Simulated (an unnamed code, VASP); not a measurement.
# K2H5: VASP beside the unnamed code

File INCAR:

```
ALGO = Normal ; EDIFF = 1E-7
EDIFFG = -0.01 ; ENCUT = 1230
GGA = PE ; GGA_COMPAT = False
IBRION = 2 ; ISIF = 3
ISMEAR = 0 ; LASPH = True
LCHARG = False ; LREAL = False
LWAVE = False ; NELM = 120
NELMIN = 4 ; NSW = 100
PREC = Accurate ; SIGMA = 0.1
```

KPOINTS

```
k-points
0
Gamma
  6 6 6
```

File POSCAR:

```
K2H5
1.0
    5.8781360962      0.0000000000      0.0000000000
   -2.9390680481      5.0906151862      0.0000000000
    0.0000000000      0.0000000000      7.3868158233
K H
2 5
Direct
    0.3333333333      0.6666666667      0.0000000000
    0.6666666667      0.3333333333      0.0000000000
    0.3333333333      0.6666666667      0.5517858786
    0.6666666667      0.3333333333      0.5517858786
    0.3333333333      0.6666666667      0.4482141214
    0.6666666667      0.3333333333      0.4482141214
    0.0000000000      0.0000000000      0.0000000000
```

Input for the unnamed code:

```yaml
crystal:
  lattice:
    - [5.8781360962, 0.0, 0.0]
    - [-2.9390680481, 5.0906151862, 0.0]
    - [0.0, 0.0, 7.3868158233]
  atoms:
    - { symbol: K, position: [0.3333333333, 0.6666666667, 0.0] }
    - { symbol: K, position: [0.6666666667, 0.3333333333, 0.0] }
    - { symbol: H, position: [0.3333333333, 0.6666666667, 0.5517858786] }
    - { symbol: H, position: [0.6666666667, 0.3333333333, 0.5517858786] }
    - { symbol: H, position: [0.3333333333, 0.6666666667, 0.4482141214] }
    - { symbol: H, position: [0.6666666667, 0.3333333333, 0.4482141214] }
    - { symbol: H, position: [0.0, 0.0, 0.0] }
basis:
  ecutwfc: 420
kpoints:
  mp_grid: { grid: [6, 6, 6] }
hamiltonian:
  xc: pbe
scf:
  occupations: { method: gaussian, width: 0.1 }
output:
  forces: true
  stress: true
  eigenvalues: true
  write_density: true
  write_potential: true
  elf: true
  volumetric_format: npy
relax:
  adjacent_minimum: "off"
  f_tol: 0.01
  max_steps: 80
  cell: { stress_tol: 0.05 }
```

Alike in both runs: task relaxation of cell and atoms; functional PBE; k mesh 6 × 6 × 6; occupations gaussian, width 0.1 eV; no spin polarisation.

|  | VASP | unnamed code |
| --- | --- | --- |
| version | VASP 6.6.1 | unnamed code |
| potentials or method | VASP PAW PBE potentials, release 64 (K_sv, H_h) | scalar-relativistic, plane waves, PAW |
| plane-wave cutoff (eV) | 1230 | 420 |
| valence electrons in the cell | 23 | 23 |

```tsv
	VASP	unnamed code	unnamed code less VASP
gap on the k mesh at the Fermi level, each at its own relaxed structure (eV)	none	none	-
relaxed volume (Å³/atom)	31.58	31.58	0.000
relaxed length of the cell vector where the two differ most in proportion (Å)	5.878	5.878	0.0000
```

A gap of «none» marks a metal or a gap that the smearing closes. The unnamed code's warnings: xc potential rough in thin density.

Noted on VASP's run: the relaxation stopped at its first step, so nothing moved.

Cost of the runs:

- unnamed code: 32 s of wall time on 1 thread of an AMD EPYC (Zen 3), started by `dft run input.yaml --threads 1 --pin off --max-ram 2560MiB --backend cpu --events-out ev --progress --plain --runs-dir out`.

Each time is that of a single run on a host shared with other jobs, which can slow it. The unnamed code's time covers its whole relaxation, of 2 steps. The unnamed code was a development build.
